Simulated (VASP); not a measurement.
# Ag (Fm-3m) in VASP: further runs

Runs on Ag. Level: LDA. Tasks: elastic constants.

Everything below comes from runs of VASP 6.6.1. Logs are shortened: lines on timing, memory, paths and dates and some standing lists are left out, and cuts for length are marked.

**1. The cell of the first run**

The structure is cubic, space group Fm-3m (No. 225). The conventional cell has a = 3.982 Å, b = 3.982 Å, c = 3.982 Å, α = 90.00°, β = 90.00°, γ = 90.00°. Ag (site symmetry m-3m) has 12 Ag at 2.82 Å within 3.7 Å.

**2. Elastic constants, LDA**

The input, INCAR:

```
SYSTEM = Ag
PREC     = Accurate       ! precision mode
ENCUT    = 600            ! plane-wave cutoff, eV
EDIFF    = 1E-8           ! SCF threshold, eV
ISMEAR   = -1             ! smearing method
SIGMA    = 0.05           ! smearing width, eV
LREAL    = .FALSE.        ! projectors in reciprocal space
LASPH    = .TRUE.         ! aspherical terms in the spheres
NELM     = 100            ! most SCF steps
ALGO     = Normal         ! electronic algorithm
ISIF     = 3              ! what is computed and relaxed
LWAVE    = .FALSE.        ! write WAVECAR
LCHARG   = .FALSE.        ! write CHGCAR
GGA      = CA             ! functional
IBRION   = 6              ! ionic algorithm
NFREE    = 2            
POTIM    = 0.015          ! step
NSW      = 1              ! ionic steps
```

The input, KPOINTS:

```
Automatic mesh
0
G
  24 24 24
  0 0 0
```

The input, POSCAR:

```
Ag
1.0
    0.0000000000      1.9911631780      1.9911631780
    1.9911631780      0.0000000000      1.9911631780
    1.9911631780      1.9911631780      0.0000000000
Ag
1
Direct
    0.0000000000      0.0000000000      0.0000000000
```

Potentials or basis: VASP PAW LDA potentials, release 64 (Ag).

Started as:

```
$ cat potpaw_LDA.64/Ag/POTCAR > POTCAR
$ mpirun -np 1 vasp_std > vasp.out
```

OUTCAR:

```text
SYSTEM = Ag
   PREC = Accurate
   ENCUT = 600
   EDIFF = 1E-8
   ISMEAR = -1
   LREAL = .FALSE.
   LASPH = .TRUE.
   NELM = 100
   ISIF = 3
   GGA = CA
   IBRION = 6
   NFREE = 2
   POTIM = 0.015
   NSW = 1

 ion  position               nearest neighbor table
   1  0.000  0.000  0.000-

  LATTYP: Found a face centered cubic cell.
 ALAT       =     3.9823263560

  Lattice vectors:

 A1 = (   0.0000000000,   1.9911631780,   1.9911631780)
 A2 = (   1.9911631780,   0.0000000000,   1.9911631780)
 A3 = (   1.9911631780,   1.9911631780,   0.0000000000)

Analysis of symmetry for initial positions (statically):
=====================================================================
 Subroutine PRICEL returns:
 Original cell was already a primitive cell.

 Routine SETGRP: Setting up the symmetry group for a
 face centered cubic supercell.

 Subroutine GETGRP returns: Found 48 space group operations
 (whereof 48 operations were pure point group operations)
 out of a pool of 48 trial point group operations.

The static configuration has the point symmetry O_h .

Analysis of symmetry for dynamics (positions and initial velocities):
=====================================================================
 Subroutine PRICEL returns:
 Original cell was already a primitive cell.

 Routine SETGRP: Setting up the symmetry group for a
 face centered cubic supercell.

 Subroutine GETGRP returns: Found 48 space group operations
 (whereof 48 operations were pure point group operations)
 out of a pool of 48 trial point group operations.

The dynamic configuration has the point symmetry O_h .

 Subroutine INISYM returns: Found 48 space group operations
 (whereof 48 operations are pure point group operations),
 and found     1 'primitive' translations

----------------------------------------------------------------------------------------

[... 334 lines left out ...]
      1       0.8644      2.00000
      2       4.2056      2.00000
      3       4.2056      2.00000
      4       4.2056      2.00000
      5       5.4127      2.00000
      6       5.4127      2.00000
      7      25.4351      0.00000
      8      29.4012      0.00000
      9      29.4012      0.00000
[... 265 lines left out ...]
 k-point    24 :       0.4583    0.0417    0.0000
  band No.  band energies     occupation
      1       2.4231      2.00000
      2       4.1730      2.00000
      3       4.2334      2.00000
      4       6.0724      2.00000
      5       6.3120      2.00000
      6       8.2307      2.00000
      7      14.0721      0.00000
      8      24.7908      0.00000
      9      27.5330      0.00000

 [... further k-points ...]

------------------------ aborting loop because EDIFF is reached ----------------------------------------

  FORCE on cell =-STRESS in cart. coord.  units (eV):
  Direction    XX          YY          ZZ          XY          YZ          ZX
  --------------------------------------------------------------------------------------
  -------------------------------------------------------------------------------------
  Total        0.2103971      0.2103971      0.2103971     -0.0000000      0.0000000      0.0000000
  in kB       21.3500968     21.3500968     21.3500968     -0.0000000      0.0000000      0.0000000
  external PRESSURE =      21.3500968 kB  Pullay stress =       0.0000000 kB
[... 16 lines left out ...]
  FREE ENERGIE OF THE ION-ELECTRON SYSTEM (eV)
  ---------------------------------------------------
  free  energy   TOTEN  =        -3.7828435119 eV

  energy  without entropy=       -3.7812969399  energy(sigma->0) =       -3.78207023

 INTERNAL STRAIN TENSORS FROM STRAINED CELLS
 ============================================

 INTERNAL STRAIN TENSOR FOR ION    1 for displacements in x,y,z  (eV/Angst):
          X           Y           Z          XY          YZ          ZX
  --------------------------------------------------------------------------------
  x     0.00000     0.00000    -0.00000     0.00000     0.00000     0.00000
  y    -0.00000     0.00000     0.00000    -0.00000     0.00000    -0.00000
  z     0.00000    -0.00000    -0.00000     0.00000    -0.00000    -0.00000

 INTERNAL STRAIN TENSORS FROM DISPLACED ATOMS
 ============================================

 INTERNAL STRAIN TENSOR FOR ION    1 for displacements in x,y,z  (eV/Angst):
          X           Y           Z          XY          YZ          ZX
  --------------------------------------------------------------------------------
  x     0.00000     0.00000     0.00000     0.00000     0.00000     0.00000
  y     0.00000     0.00000     0.00000     0.00000     0.00000     0.00000
  z     0.00000     0.00000     0.00000     0.00000     0.00000     0.00000

 Eigenvectors and eigenvalues of the dynamical matrix
 ----------------------------------------------------

   1 f/i=    0.000000 THz     0.000000 2PiTHz    0.000000 cm-1     0.000000 meV
             X         Y         Z           dx          dy          dz
      0.000000  0.000000  0.000000     0.707107   -0.707107    0.000000

   2 f/i=    0.000000 THz     0.000000 2PiTHz    0.000000 cm-1     0.000000 meV
             X         Y         Z           dx          dy          dz
      0.000000  0.000000  0.000000    -0.707107   -0.707107    0.000000

   3 f/i=    0.000000 THz     0.000000 2PiTHz    0.000000 cm-1     0.000000 meV
             X         Y         Z           dx          dy          dz
      0.000000  0.000000  0.000000     0.000000    0.000000    1.000000

--------------------------------------------------------------------------------------------------------

 ELASTIC MODULI CONTR FROM IONIC RELAXATION (kBar)
 Direction    XX          YY          ZZ          XY          YZ          ZX
 --------------------------------------------------------------------------------
 XX           0.0000      0.0000      0.0000      0.0000      0.0000      0.0000
 YY           0.0000      0.0000      0.0000      0.0000      0.0000      0.0000
 ZZ           0.0000      0.0000      0.0000      0.0000      0.0000      0.0000
 XY           0.0000      0.0000      0.0000      0.0000      0.0000      0.0000
 YZ           0.0000      0.0000      0.0000      0.0000      0.0000      0.0000
 ZX           0.0000      0.0000      0.0000      0.0000      0.0000      0.0000
 --------------------------------------------------------------------------------

 TOTAL ELASTIC MODULI (kBar)
 Direction    XX          YY          ZZ          XY          YZ          ZX
 --------------------------------------------------------------------------------
 XX        1841.8758   1315.8546   1315.8546     -0.0000      0.0000     -0.0000
 YY        1315.8546   1841.8758   1315.8546     -0.0000     -0.0000     -0.0000
 ZZ        1315.8546   1315.8546   1841.8758      0.0000     -0.0000      0.0000
 XY          -0.0000     -0.0000      0.0000    729.5491      0.0000      0.0000
 YZ           0.0000     -0.0000     -0.0000      0.0000    729.5491      0.0000
 ZX          -0.0000     -0.0000      0.0000      0.0000      0.0000    729.5491
 --------------------------------------------------------------------------------
```

OSZICAR:

```text
N       E                     dE             d eps       ncg     rms          rms(c)
DAV:   1     0.488941244012E+02    0.48894E+02   -0.63226E+03  7515   0.126E+03
DAV:   2    -0.371133473808E+01   -0.52605E+02   -0.50522E+02  7612   0.225E+02
DAV:   3    -0.411737511834E+01   -0.40604E+00   -0.40590E+00  8639   0.244E+01
[... 152 lines left out ...]
DAV:   3    -0.378284850610E+01    0.30131E-03   -0.73660E-04  8069   0.242E-01    0.118E-02
DAV:   4    -0.378284356791E+01    0.49382E-05   -0.14960E-05  7894   0.388E-02    0.412E-03
DAV:   5    -0.378284340100E+01    0.16691E-06   -0.77155E-07  8215   0.920E-03    0.105E-03
DAV:   6    -0.378284350493E+01   -0.10393E-06   -0.10829E-08  5940   0.111E-03    0.119E-04
DAV:   7    -0.378284351193E+01   -0.70011E-08   -0.11003E-09  3955   0.387E-04
  15 F= -.37828435E+01 E0= -.37820702E+01  d E =-.154657E-02
```

It took 27 min on 1 thread of Intel Xeon 8259CL, shared host; peak memory 1.2 GiB.

What came out:

- Elastic constants C11, C12, C44: 186, 134, 73 GPa
- Voigt bulk modulus: 151 GPa

Elastic tensor in Voigt notation (GPa, in the Cartesian axes of the cell as first typed):
```
186 134 134   0   0   0
134 186 134   0   0   0
134 134 186   0   0   0
  0   0   0  73   0   0
  0   0   0   0  73   0
  0   0   0   0   0  73
```

Clamped-ion elastic tensor (GPa):
```
186 134 134   0   0   0
134 186 134   0   0   0
134 134 186   0   0   0
  0   0   0  73   0   0
  0   0   0   0  73   0
  0   0   0   0   0  73
```

Note on the elastic constants: the cell is under a pressure of 2.1 GPa, the mean of the first three numbers on OUTCAR's first "in kB" line. That line isn't among those quoted here. By the convention of its IBRION = 6 tables, VASP leaves the pressure out of the nine constants of the upper-left block (C11, C12, …, C33). The slopes of stress against strain, which give the moduli and decide stability, include it. So 2.1 GPa was added to those nine, and the others, such as C44, are unchanged. That makes C11 186 GPa in place of 184, and the Voigt bulk modulus 151 GPa in place of 149. The table in the OUTCAR excerpt is as VASP printed it.

Caveat: the cell is under stress, which shifts elastic constants.

**3. Elastic constants, LDA**

This run uses another cell than the first one, of 15.07 Å³/atom.

The input, INCAR:

```
PREC = Accurate
ENCUT = 600
EDIFF = 1E-8
ISMEAR = -1
SIGMA = 0.05
LREAL = F
LASPH = T
NELM = 60
ALGO = Normal
ISIF = 3
LWAVE = F
LCHARG = F
IBRION = 6
NFREE = 2
POTIM = 0.015
NSW = 1
```

The input, KPOINTS:

```
regular mesh
0
Gamma
  24 24 24
```

The input, POSCAR:

```
Ag
1.0
    0.0000000000      1.9604320809      1.9604320809
    1.9604320809      0.0000000000      1.9604320809
    1.9604320809      1.9604320809      0.0000000000
Ag
1
Direct
    0.0000000000      0.0000000000      0.0000000000
```

Potentials or basis: VASP PAW LDA potentials, release 64 (Ag).

Started as:

```
$ cat potpaw_LDA.64/Ag/POTCAR > POTCAR
$ mpirun -np 1 vasp_std > vasp.out
```

Wall time 21 min (1 thread of Intel Xeon Platinum 8488C (Sapphire Rapids), shared host); peak memory 1.2 GiB.

It converged, with:

```yaml
Elastic_constants_C11_C12_C44: 235, 174, 91 GPa
Voigt_bulk_modulus: 194 GPa
```

Elastic tensor in Voigt notation (GPa, in the Cartesian axes of the cell as first typed):
```
235 174 174   0   0   0
174 235 174   0   0   0
174 174 235   0   0   0
  0   0   0  91   0   0
  0   0   0   0  91   0
  0   0   0   0   0  91
```

Clamped-ion elastic tensor (GPa):
```
235 174 174   0   0   0
174 235 174   0   0   0
174 174 235   0   0   0
  0   0   0  91   0   0
  0   0   0   0  91   0
  0   0   0   0   0  91
```

Note on the elastic constants: here the cell is under a pressure of 10.1 GPa, so 10.1 GPa was added to the nine constants of the upper-left block (C11, C12, …, C33). That makes C11 235 GPa in place of 225, and the Voigt bulk modulus 194 GPa in place of 184.

Caveat: the cell is under stress, which shifts elastic constants.
